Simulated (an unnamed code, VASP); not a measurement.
Sb: VASP beside the unnamed code

The input INCAR:

```
SYSTEM = Sb
PREC = Accurate ; ENCUT = 500
EDIFF = 1E-6 ; ISMEAR = 0
SIGMA = 0.1 ; LREAL = .FALSE.
LASPH = .TRUE. ; NELM = 120
ALGO = Normal ; ISIF = 2
LWAVE = .FALSE. ; LCHARG = .FALSE.
GGA = PS ; NBANDS = 24
GGA_COMPAT = .FALSE.
```

Contents of KPOINTS:

```
regular mesh
0
G
  6 6 10
  0 0 0
```

Contents of POSCAR:

```
Sb
1.0
    8.0014882222     -0.0001378601     -0.0323465652
   -4.0008635014      6.9293658851     -0.0428924533
   -2.6301646269      0.0590283538      3.3668036989
Sb
6
Direct
    0.4441843790      0.3550537640      0.2638864775
    0.7775177124      0.0217204307      0.2638864775
    0.1108510457      0.6883870974      0.2638864775
    0.2224822876      0.9782795693      0.7361135225
    0.5558156210      0.6449462360      0.7361135225
    0.8891489543      0.3116129026      0.7361135225
```

Input for the unnamed code:

```yaml
crystal:
  lattice:
    - [8.0014882222, -0.0001378601, -0.0323465652]
    - [-4.0008635014, 6.9293658851, -0.0428924533]
    - [-2.6301646269, 0.0590283538, 3.3668036989]
  atoms:
    - { symbol: Sb, position: [0.444184379, 0.355053764, 0.2638864775] }
    - { symbol: Sb, position: [0.7775177124, 0.0217204307, 0.2638864775] }
    - { symbol: Sb, position: [0.1108510457, 0.6883870974, 0.2638864775] }
    - { symbol: Sb, position: [0.2224822876, 0.9782795693, 0.7361135225] }
    - { symbol: Sb, position: [0.555815621, 0.644946236, 0.7361135225] }
    - { symbol: Sb, position: [0.8891489543, 0.3116129026, 0.7361135225] }
basis:
  ecutwfc: 420
kpoints:
  mp_grid: { grid: [6, 6, 10] }
hamiltonian:
  xc: pbesol
scf:
  occupations: { method: gaussian, width: 0.1 }
output:
  forces: true
  stress: true
  eigenvalues: true
```

Change from the starting cell: band edges of the strained film's bulk.

Alike in both runs: task single point; functional PBEsol; k mesh 6 × 6 × 10; occupations gaussian, width 0.1 eV; no spin polarisation.

|  | VASP | unnamed code |
| --- | --- | --- |
| version | VASP 6.6.1 | unnamed code |
| potentials or method | VASP PAW PBE potentials, release 64 (Sb) | scalar-relativistic, plane waves, PAW |
| plane-wave cutoff (eV) | 500 | 420 |
| valence electrons in the cell | 30 | 90 |

VASP gave:

* gap on the k mesh at the Fermi level (eV): none
* pressure (GPa): -1.6
* traceless stress, the component that is largest in VASP (GPa): 1.74
* rms of the force components (eV/Å): 0.027

Question: Which values does the unnamed code return?

Answer: gap on the k mesh at the Fermi level (eV): none; pressure (GPa): -1.8; traceless stress, the component that is largest in VASP (GPa): 1.77; rms of the force components (eV/Å): 0.002.

VASP's potentials were made for PBE, not for PBEsol. Atom by atom the forces differ by 0.026 eV/Å (rms over components). A gap of «none» marks a metal or a gap that the smearing closes. With one functional, cell and mesh, what is left measures potentials, basis and numerics. VASP's potentials hold 30 valence electrons a cell and the unnamed code's 90, so a difference there can come from the potentials and not from the codes.

Neither program's run includes spin-orbit coupling.

Cost of the runs:

|  | VASP | unnamed code |
| --- | --- | --- |
| wall time | not given | 10 s |
| run on | 1 core | 8 threads |
| processor | virtual AMD Turin | Arm Neoverse V2 |
| launch command | `mpirun -np 1 vasp_std > vasp.out` | `dft run input.yaml --threads 8 --pin off --max-ram 20480MiB --backend cpu --events-out ev --progress --plain --runs-dir out` |

Each run was timed once on a shared host, so it is rough. A run may also have computed things that aren't shown. The unnamed code was a development build. These times show the scale of the cost.
